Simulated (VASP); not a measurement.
# Li32F33 (a cell with a defect) in VASP: single point with PBEsol

Aim: the single point of Li32F33 (a cell with a defect) with PBEsol.

Everything below comes from runs of VASP 6.6.1. Logs are shortened: lines on timing, memory, paths and dates and some standing lists are left out, and cuts for length are marked.

## 1. The cell of the first run

The cell holds a defect, 65 atoms: a = 8.015 Å, b = 8.015 Å, c = 8.015 Å, α = 90.00°, β = 90.00°, γ = 90.00°.

## 2. Single point, PBEsol

Contents of INCAR:

```
PREC = Accurate
ENCUT = 520
EDIFF = 1E-6
ISMEAR = -1
SIGMA = 0.05
LREAL = Auto
LASPH = T
NELM = 60
ALGO = Normal
ISIF = 2
LWAVE = F
LCHARG = F
GGA = PS
NBANDS = 202
NELECT = 326.0
ISYM = 0
```

Contents of KPOINTS:

```
Automatic mesh
0
Gamma
  1 1 1
  0.25 0.25 0.25
```

Contents of POSCAR:

```
Li32F33
1.0
    8.0151850000      0.0000000000      0.0000000000
    0.0000000000      8.0151850000      0.0000000000
    0.0000000000      0.0000000000      8.0151850000
F Li
33 32
Direct
    0.2501490000      0.9991290000      0.0002140000
    0.2499340000      0.9993110000      0.5003940000
    0.2500420000      0.4989740000      0.0002360000
    0.1801290000      0.4290960000      0.5021790000
    0.7501240000      0.9990950000      0.0002620000
    0.7501990000      0.9990620000      0.5002820000
    0.7501680000      0.4990870000      0.0002880000
    0.7503010000      0.4990980000      0.5002000000
    0.0006070000      0.2494470000      0.0004360000
    0.0027310000      0.2517680000      0.5006840000
    0.9977430000      0.7514500000      0.0002390000
    0.9984900000      0.7504480000      0.5002720000
    0.5025330000      0.2466640000      0.0002860000
    0.5014970000      0.2475070000      0.5001960000
    0.4996840000      0.7486640000      0.0000550000
    0.4986380000      0.7476240000      0.4996990000
    0.9999690000      0.0012240000      0.2529710000
    0.9998580000      0.0008890000      0.7478290000
    0.9981410000      0.5022310000      0.2480990000
    0.9974060000      0.5022310000      0.7531720000
    0.5003410000      0.9973250000      0.2526180000
    0.5003410000      0.9969780000      0.7475970000
    0.5029830000      0.4958000000      0.2473010000
    0.5022590000      0.4958200000      0.7524280000
    0.2532770000      0.2470520000      0.2481710000
    0.2533600000      0.2463720000      0.7531700000
    0.2467670000      0.7519000000      0.2473150000
    0.2468020000      0.7511680000      0.7524460000
    0.7522310000      0.2488860000      0.2530110000
    0.7518860000      0.2488520000      0.7477790000
    0.7485140000      0.7494050000      0.2525040000
    0.7481200000      0.7492440000      0.7476200000
    0.3234880000      0.5724740000      0.4985120000
    0.9986730000      0.0004230000      0.0003090000
    0.9946050000      0.9969040000      0.5002400000
    0.9965990000      0.5008760000      0.0003720000
    0.9701380000      0.5174190000      0.4995580000
    0.5015880000      0.9978560000      0.0001180000
    0.5055600000      0.0019530000      0.5001570000
    0.5039040000      0.4972980000      0.0001450000
    0.5308520000      0.4789770000      0.5009210000
    0.2516450000      0.2454510000      0.0003770000
    0.2685040000      0.2190940000      0.4994450000
    0.2484710000      0.7527600000      0.0000530000
    0.2299800000      0.7798150000      0.5010150000
    0.7515540000      0.2476690000      0.0002920000
    0.7479450000      0.2434910000      0.5003420000
    0.7488650000      0.7505760000      0.0001770000
    0.7530910000      0.7544110000      0.5001820000
    0.2502480000      0.9990240000      0.2427040000
    0.2500750000      0.9992210000      0.7576200000
    0.2503620000      0.4993990000      0.2327370000
    0.2498870000      0.4986750000      0.7677310000
    0.7501430000      0.9991360000      0.2478540000
    0.7501310000      0.9991460000      0.7525300000
    0.7501460000      0.4991060000      0.2427980000
    0.7502650000      0.4990860000      0.7577210000
    0.0016220000      0.2505190000      0.2440220000
    0.0014380000      0.2505030000      0.7567730000
    0.9981390000      0.7512990000      0.2433350000
    0.9977310000      0.7510220000      0.7571400000
    0.5023740000      0.2470370000      0.2433300000
    0.5019760000      0.2467440000      0.7571330000
    0.4988830000      0.7477690000      0.2434990000
    0.4987970000      0.7477860000      0.7566760000
```

Potentials or basis: VASP PAW PBE potentials, release 64 (F, Li_sv).

The run is started by

```sh
cat potpaw_PBE.64/F/POTCAR potpaw_PBE.64/Li_sv/POTCAR > POTCAR
mpirun -np 1 vasp_std > vasp.out
```

OUTCAR:

```text
PREC = Accurate
   ENCUT = 520
   EDIFF = 1E-6
   ISMEAR = -1
   LREAL = Auto
   LASPH = T
   NELM = 60
   ISIF = 2
   GGA = PS
   NELECT = 326.0
   ISYM = 0

 ion  position               nearest neighbor table
   1  0.250  0.999  0.000-  50 1.94  51 1.94  42 1.97  44 1.97  38 2.02  34 2.02
   2  0.250  0.999  0.500-  45 1.77  43 1.77  35 2.05  39 2.05  51 2.06  50 2.07
   3  0.250  0.499  0.000-  52 1.86  53 1.86  36 2.03  42 2.03  44 2.03  40 2.03
   4  0.180  0.429  0.502-  33 1.63  37 1.83  43 1.83
   5  0.750  0.999  0.000-  54 1.98  55 1.99  48 1.99  38 1.99  34 1.99  46 1.99
   6  0.750  0.999  0.500-  35 1.96  47 1.96  39 1.96  49 1.96  55 2.02  54 2.02
   7  0.750  0.499  0.000-  56 1.94  57 1.94  40 1.97  36 1.98  46 2.02  48 2.02
   8  0.750  0.499  0.500-  41 1.77  37 1.77  49 2.05  47 2.05  56 2.06  57 2.06
   9  0.001  0.249  0.000-  58 1.95  59 1.95  34 2.00  46 2.00  42 2.01  36 2.02
  10  0.003  0.252  0.501-  47 2.04  35 2.04  59 2.05  58 2.06  37 2.15  43 2.15
[... 20 lines left out ...]
  31  0.749  0.749  0.253-  49 1.99  54 2.00  64 2.00  60 2.00  56 2.01  48 2.02
  32  0.748  0.749  0.748-  49 1.98  65 2.00  61 2.00  55 2.00  57 2.01  48 2.02
  33  0.323  0.572  0.499-   4 1.63  45 1.82  41 1.82
  34  0.999  0.000  0.000-   5 1.99  11 2.00   9 2.00   1 2.02  18 2.02  17 2.03
  35  0.995  0.997  0.500-   6 1.96  12 1.98  17 1.98  18 1.99  10 2.04   2 2.05  45 2.57
  36  0.997  0.501  0.000-   7 1.98  20 1.98  19 1.99  11 2.01   9 2.02   3 2.03
  37  0.970  0.517  0.500-   8 1.77   4 1.83  12 1.88  19 2.03  20 2.05  10 2.15  49 2.58
  38  0.502  0.998  0.000-   5 1.99  13 1.99  15 2.00   1 2.02  21 2.02  22 2.02
  39  0.506  0.002  0.500-   6 1.96  14 1.97  22 1.98  21 1.98  16 2.04   2 2.05  43 2.58
  40  0.504  0.497  0.000-   7 1.97  23 1.98  24 1.99  13 2.01  15 2.02   3 2.03
  41  0.531  0.479  0.501-   8 1.77  33 1.82  14 1.87  24 2.03  23 2.05  16 2.17  47 2.57
  42  0.252  0.245  0.000-   1 1.97  26 1.98  25 1.99  13 2.01   9 2.01   3 2.03
  43  0.269  0.219  0.499-   2 1.77   4 1.83  14 1.88  25 2.03  26 2.05  10 2.15  39 2.58
  44  0.248  0.753  0.000-   1 1.97  27 1.98  28 1.98  11 2.01  15 2.01   3 2.03
  45  0.230  0.780  0.501-   2 1.77  33 1.82  12 1.87  28 2.03  27 2.05  16 2.17  35 2.57
  46  0.752  0.248  0.000-   5 1.99  13 2.00   9 2.00   7 2.02  30 2.02  29 2.03
  47  0.748  0.243  0.500-   6 1.96  14 1.98  29 1.98  30 1.98  10 2.04   8 2.05  41 2.57
  48  0.749  0.751  0.000-   5 1.99  11 1.99  15 2.00   7 2.02  31 2.02  32 2.02
  49  0.753  0.754  0.500-   6 1.96  12 1.97  32 1.98  31 1.99  16 2.04   8 2.05  37 2.58
  50  0.250  0.999  0.243-   1 1.94  27 1.98  25 1.99  21 2.01  17 2.01   2 2.07
  51  0.250  0.999  0.758-   1 1.94  26 1.98  28 1.99  18 2.01  22 2.01   2 2.06
  52  0.250  0.499  0.233-   3 1.86  19 2.03  25 2.03  27 2.03  23 2.03
  53  0.250  0.499  0.768-   3 1.86  26 2.03  24 2.03  20 2.03  28 2.03
  54  0.750  0.999  0.248-   5 1.98  31 2.00  29 2.00  21 2.00  17 2.00   6 2.02
  55  0.750  0.999  0.753-   5 1.99  30 2.00  18 2.00  22 2.00  32 2.00   6 2.02
  56  0.750  0.499  0.243-   7 1.94  23 1.98  19 1.99  29 2.01  31 2.01   8 2.06
  57  0.750  0.499  0.758-   7 1.94  20 1.98  24 1.99  32 2.01  30 2.01   8 2.06
  58  0.002  0.251  0.244-   9 1.95  17 2.00  29 2.00  25 2.02  19 2.02  10 2.06
  59  0.001  0.251  0.757-   9 1.95  30 2.00  18 2.00  20 2.02  26 2.02  10 2.05
  60  0.998  0.751  0.243-  11 1.95  27 1.99  19 2.00  31 2.00  17 2.00  12 2.06
  61  0.998  0.751  0.757-  11 1.95  20 1.99  28 2.00  32 2.00  18 2.00  12 2.06
  62  0.502  0.247  0.243-  13 1.95  23 1.99  25 2.00  21 2.00  29 2.00  14 2.06
  63  0.502  0.247  0.757-  13 1.95  26 1.99  24 2.00  22 2.00  30 2.00  14 2.06
  64  0.499  0.748  0.243-  15 1.95  21 2.00  31 2.00  23 2.02  27 2.02  16 2.05
  65  0.499  0.748  0.757-  15 1.95  22 2.00  32 2.00  24 2.02  28 2.02  16 2.06

IMPORTANT INFORMATION: All symmetrisations will be switched off!
NOSYMM: (Re-)initialisation of all symmetry stuff for point group C_1.

----------------------------------------------------------------------------------------

                                     Primitive cell

  volume of cell :     514.9211

  direct lattice vectors                    reciprocal lattice vectors
     8.015185000  0.000000000  0.000000000     0.124763184  0.000000000  0.000000000
     0.000000000  8.015185000  0.000000000     0.000000000  0.124763184  0.000000000
     0.000000000  0.000000000  8.015185000     0.000000000  0.000000000  0.124763184

  length of vectors
     8.015185000  8.015185000  8.015185000     0.124763184  0.124763184  0.124763184

  position of ions in fractional coordinates (direct lattice)
     0.250149000  0.999129000  0.000214000
     0.249934000  0.999311000  0.500394000
     0.250042000  0.498974000  0.000236000
     0.180129000  0.429096000  0.502179000
[... 153 lines left out ...]

 Found      4 irreducible k-points:

 Following reciprocal coordinates:
            Coordinates               Weight
  0.250000  0.250000  0.250000      2.000000
 -0.250000  0.250000  0.250000      2.000000
 -0.250000 -0.250000  0.250000      2.000000
  0.250000 -0.250000  0.250000      2.000000
   k-points           NKPTS =      4   k-points in BZ     NKDIM =      4   number of bands    NBANDS=    202
   number of dos      NEDOS =    301   number of ions     NIONS =     65
   total plane-waves  NPLWV = 216000
   dimension x,y,z NGX =    60 NGY =   60 NGZ =   60
   dimension x,y,z NGXF=   120 NGYF=  120 NGZF=  120
   ions per type =              33  32
   NGX,Y,Z   is equivalent  to a cutoff of  12.44, 12.44, 12.44 a.u.
   NGXF,Y,Z  is equivalent  to a cutoff of  24.89, 24.89, 24.89 a.u.
 SYSTEM =  unknown system
   PREC   = accura    normal or accurate (medium, high low for compatibility)
   ISTART =      0    job   : 0-new  1-cont  2-samecut
   ICHARG =      2    charge: 1-file 2-atom 10-const
   ISPIN  =      1    spin polarized calculation?
   LNONCOLLINEAR =      F non collinear calculations
   LSORBIT =      F    spin-orbit coupling
   LASPH  =      T    aspherical Exc in radial PAW
   ENCUT  =  520.0 eV  38.22 Ry    6.18 a.u.  14.90 14.90 14.90*2*pi/ulx,y,z
   NELM   =     60;   NELMIN=  2; NELMDL= -5     # of ELM steps
   EDIFF  = 0.1E-05   stopping-criterion for ELM
   LREAL  =      T    real-space projection
   EDIFFG = 0.1E-04   stopping-criterion for IOM
   NSW    =      0    number of steps for IOM
   IBRION =     -1    ionic relax: 0-MD 1-quasi-New 2-CG
   NFREE  =      0    steps in history (QN), initial steepest desc. (CG)
   ISIF   =      2    stress and relaxation
   ISYM   =      0    0-nonsym 1-usesym 2-fastsym
   POTIM  = 0.5000    time-step for ionic-motion
   TEBEG  =    0.0;   TEEND  =   0.0 temperature during run
   PSTRESS=    0.0 pullay stress
   NELECT =     326.0000    total number of electrons
   NUPDOWN=      -1.0000    fix difference up-down
   EMIN   =  10.00;   EMAX   =-10.00  energy-range for DOS
   EFERMI =   0.00;   METHOD = LEGACY
   ISMEAR =    -1;   SIGMA  =   0.05  broadening in eV -4-tet -1-fermi 0-gaus
   EFERMI_NEDOS =   21; number of points for ismear=-14 and -15
   IALGO  =     38    algorithm
   IMIX   =      4    mixing-type and parameters
     AMIX     =   0.40;   BMIX     =  1.00
     AMIX_MAG =   1.60;   BMIX_MAG =  1.00
  volume/ion in A,a.u.               =       7.92        53.46
  Fermi-wavevector in a.u.,A,eV,Ry     =   1.405725  2.656436 26.885980  1.976064
  Thomas-Fermi vector in A             =   2.528158
   LORBIT       =      0    0 simple, 1 ext, 2 COOP (PROOUT), +10 PAW based schemes
   GGA     = PS    functional components
   LHFCALC =     F    Hartree Fock is set to
   AEXX    =    0.0000 exact exchange contribution
   IVDW    =     0    specifies the selected vdW correction
   LEPSILON=     F    determine dielectric tensor
   LRPA    =     F    only Hartree local field effects (RPA)
 non-spin polarized calculation
  energy-cutoff  :      520.00
  volume of cell :      514.92
 maximum number of plane-waves:     13823
   NGX = 29   NGY = 29   NGZ = 29

 number of electron     325.9999763 magnetization

 Free energy of the ion-electron system (eV)
  ---------------------------------------------------
  ext. energy  EPLUGINS =         0.00000000
  ---------------------------------------------------
  free energy    TOTEN  =      -315.08630173 eV

  energy without entropy =     -315.08604813  energy(sigma->0) =     -315.08617493

 E-fermi :  -0.3897     XC(G=0): -10.3404

 val. band max:       -0.8829530921   @ k =  -0.2500  -0.2500   0.2500
 cond. band min:       0.0460700657   @ k =  -0.2500  -0.2500   0.2500
 fundamental gap:      0.9290231578
 Fermi energy:        -0.3897267963

 k-point     1 :       0.2500    0.2500    0.2500
  band No.  band energies     occupation
      1     -41.1843      2.00000
      2     -41.1801      2.00000
      3     -41.1427      2.00000
      4     -41.1340      2.00000
      5     -41.1202      2.00000
      6     -41.1120      2.00000
[... 701 lines left out ...]
    174      10.5875      0.00000
    175      10.5955      0.00000
 [bands above 175 left out]

------------------------ aborting loop because EDIFF is reached ----------------------------------------

  FORCE on cell =-STRESS in cart. coord.  units (eV):
  Direction    XX          YY          ZZ          XY          YZ          ZX
  --------------------------------------------------------------------------------------
  -------------------------------------------------------------------------------------
  Total        0.9016905      0.8945698     -1.1729838     -2.2935223     -0.0947788     -0.0982187
  in kB        2.8056108      2.7834547     -3.6497401     -7.1362968     -0.2949043     -0.3056075
  external PRESSURE =       0.6464418 kB  Pullay stress =       0.0000000 kB

 VOLUME and BASIS-vectors are now :
 -----------------------------------------------------------------------------
  energy-cutoff  :      520.00
  volume of cell :      514.92
      direct lattice vectors                 reciprocal lattice vectors
     8.015185000  0.000000000  0.000000000     0.124763184  0.000000000  0.000000000
     0.000000000  8.015185000  0.000000000     0.000000000  0.124763184  0.000000000
     0.000000000  0.000000000  8.015185000     0.000000000  0.000000000  0.124763184

 POSITION                                       TOTAL-FORCE (eV/Angst)
 -----------------------------------------------------------------------------------
      2.00499      8.00820      0.00172         0.001237     -0.006592      0.001459
      2.00327      8.00966      4.01075         0.004696     -0.010319     -0.001454
      2.00413      3.99937      0.00189         0.005264     -0.001362      0.002333
      1.44377      3.43928      4.02506        -0.063412     -0.064576     -0.033563
      6.01238      8.00793      0.00210         0.001105     -0.004863     -0.000189
      6.01298      8.00767      4.00985        -0.002474     -0.005036     -0.000013
[... 57 lines left out ...]
      3.99864      5.99351      1.95169        -0.005578     -0.002535      0.008991
      3.99795      5.99364      6.06490        -0.007621     -0.006317     -0.012191
 -----------------------------------------------------------------------------------
    total drift:                                0.006178     -0.082922      0.030792

  FREE ENERGIE OF THE ION-ELECTRON SYSTEM (eV)
  ---------------------------------------------------
  free  energy   TOTEN  =      -315.0863017292 eV

  energy  without entropy=     -315.0860481295  energy(sigma->0) =     -315.08617493
```

Run time: 15 min. Hardware: 1 thread of Intel Xeon Platinum 8259CL at 2.50GHz (Skylake/Cascade Lake), shared host; peak memory 0.61 GiB.

Results:

```
Free energy   : -315.0863 eV
Largest force : 0.103 eV/Å
```

Forces in eV/Å, atoms in the order of the input:
```
F    0.001 -0.007  0.001
F    0.005 -0.010 -0.001
F    0.005 -0.001  0.002
F   -0.063 -0.065 -0.034
F    0.001 -0.005  0.000
F   -0.002 -0.005  0.000
F    0.002 -0.007  0.000
F    0.001 -0.006  0.002
F    0.005  0.002  0.003
F   -0.031 -0.030  0.005
F    0.002  0.001 -0.002
F   -0.022  0.016 -0.001
F   -0.002  0.004 -0.002
F    0.015 -0.022  0.001
F   -0.004 -0.007  0.000
F    0.024  0.024 -0.004
F   -0.003 -0.009 -0.011
F   -0.004 -0.008  0.001
F   -0.001  0.003 -0.008
F    0.000  0.003  0.005
F    0.003  0.010 -0.003
F    0.003  0.012  0.007
F   -0.001 -0.001 -0.007
F    0.006 -0.005  0.009
F    0.005 -0.001 -0.012
F    0.002  0.002  0.007
F    0.003 -0.001 -0.005
F   -0.001  0.005  0.006
F   -0.011  0.000 -0.010
F   -0.010 -0.002  0.004
F    0.004  0.002 -0.001
F    0.007  0.004  0.008
F    0.070  0.068  0.032
Li  -0.008  0.000  0.001
Li   0.037  0.004  0.004
Li   0.006 -0.001  0.001
Li   0.015 -0.016  0.002
Li   0.002  0.000  0.002
Li  -0.042  0.004 -0.001
Li  -0.011  0.000 -0.001
Li  -0.014  0.026 -0.003
Li   0.003  0.010  0.001
Li  -0.021  0.017  0.005
Li  -0.004 -0.007  0.000
Li   0.026 -0.014 -0.004
Li  -0.002 -0.003  0.000
Li   0.002  0.043  0.001
Li  -0.004  0.004  0.002
Li   0.002 -0.034 -0.002
Li  -0.001  0.001  0.014
Li  -0.002  0.002 -0.010
Li   0.002 -0.005  0.029
Li  -0.005 -0.006 -0.028
Li   0.002 -0.002 -0.025
Li   0.001 -0.003  0.025
Li   0.002  0.001  0.012
Li   0.002 -0.002 -0.011
Li   0.005  0.009  0.014
Li   0.009  0.007 -0.014
Li  -0.001  0.003  0.015
Li   0.003  0.001 -0.015
Li  -0.001  0.003  0.014
Li   0.003  0.002 -0.014
Li  -0.006 -0.003  0.009
Li  -0.008 -0.006 -0.012
```

Levels at points of the mesh, in eV from the Fermi level:
```
           k point  band 161  band 162  band 163  band 164  band 165  band 166
(0.25, 0.25, 0.25)     -0.54     -0.52     -0.49      0.44      9.11     10.11
```

Caveat: the cell carries a net charge on a neutralising background, which shifts energy and pressure; the cell is charged against a uniform background, so pressure and absolute levels hang on convention; the cutoff is under 1.25 times the usual one of these potentials, so pressure, stress and relaxed cells hold a basis-set (Pulay) error; the PAW data sets were made with another functional, which shifts forces and pressure a little.
